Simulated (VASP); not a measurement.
Input of a VASP 6.6.1 run:

The input INCAR:

```
SYSTEM = Ga2O
PREC = Accurate ; ENCUT = 600
EDIFF = 1E-6 ; ISMEAR = 0
SIGMA = 0.1 ; LREAL = .False.
LASPH = .True. ; NELM = 150
ALGO = Normal ; ISIF = 3
LWAVE = .False. ; LCHARG = .False.
ISPIN = 2 ; MAGMOM = 0 0 0 0 1 1
LORBIT = 11 ; GGA = PE
IBRION = 2 ; NSW = 90
EDIFFG = -0.04
```

Contents of KPOINTS:

```
Automatic mesh
0
Gamma
  4 4 4
  0 0 0
```

The input POSCAR:

```
Ga2O
1.0
   -2.9466476400      2.9466476400      2.4389633600
    2.9466476400     -2.9466476400      2.4389633600
    2.9466476400      2.9466476400     -2.4389633600
Ga O
4 2
Direct
    0.1606607400      0.6606607400      0.8213214900
    0.3393392600      0.1606607400      0.5000000000
    0.6606607400      0.8393392600      0.5000000000
    0.8393392600      0.3393392600      0.1786785100
    0.7500000000      0.7500000000      0.0000000000
    0.2500000000      0.2500000000      0.0000000000
```

Potentials or basis: VASP PAW PBE potentials, release 64 (Ga_d, O).

Run with:

```bash
$ cat potpaw_PBE.64/Ga_d/POTCAR potpaw_PBE.64/O/POTCAR > POTCAR
$ mpirun -np 1 vasp_std > vasp.out
```

Q: What does it give for the relaxed cell?

A: a = 4.878 Å, b = 4.878 Å, c = 4.878 Å, α = 111.60°, β = 111.60°, γ = 105.30°.

Q: Predict the relaxed volume.

A: 14.83 Å³/atom.

Forces on the atoms (eV/Å):
```
Ga   0.020  0.020  0.000
Ga   0.020 -0.020  0.000
Ga  -0.020  0.020  0.000
Ga  -0.020 -0.020  0.000
O    0.000  0.000  0.000
O    0.000  0.000  0.000
```

Caveat: the k points lie up to 0.39 Å⁻¹ apart in the final cell, too coarse for converged energies and pressures of a metal.

Cost: the PBE cell relaxation behind this (6 atoms in its input) needed 23 min (wall time) on one MPI rank of AMD EPYC 7R13 (Zen 3). The host was shared with other jobs.
